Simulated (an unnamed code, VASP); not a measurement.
## CaGaAs: VASP beside the unnamed code

```
Ca Ga As
1.0
     4.48129    0.00000    0.00000
    -2.24064    3.88091    0.00000
     0.00000    0.00000    4.08577
Ca Ga As
1 1 1
Direct
  0.00000 0.00000 0.00000
  0.66667 0.33333 0.50000
  0.33333 0.66667 0.50000
```

Change from the starting cell: species swapped into the CeCuSi type (P-6m2, No. 187).

Alike in both runs: functional PBE; k mesh 12 × 12 × 12; occupations gaussian, width 0.1 eV; no spin polarisation.

The unnamed code relaxed the structure, and its values are those at the end. VASP's run is a single point on that final structure, the one shown.

|  | VASP | unnamed code |
| --- | --- | --- |
| version | VASP 6.6.1 | unnamed code |
| potentials or method | VASP PAW PBE potentials, release 64 (Ca_sv, Ga_d, As) | scalar-relativistic, plane waves, PAW |
| plane-wave cutoff (eV) | 520 | 420 |
| valence electrons in the cell | 28 | 38 |

|  | VASP | unnamed code | unnamed code less VASP |
| --- | --- | --- | --- |
| gap on the k mesh at the Fermi level (eV) | none | none | - |
| pressure (GPa) | 0.2 | 0.0 | -0.14 |

A gap of «none» marks a metal or a gap that the smearing closes. VASP's potentials hold 28 valence electrons a cell and the unnamed code's 38, so a difference there can come from the potentials and not from the codes.

Cost of the runs:

- unnamed code: 246 s of wall time on 1 thread of an Arm Neoverse N1, started by `dft run input.yaml --threads 1 --pin off --max-ram 2048MiB --backend cpu --events-out ev --progress --plain --runs-dir out`.

Each run was timed once on a shared host, so it is rough. The unnamed code's time covers its whole relaxation, of 5 steps. The unnamed code was a development build.
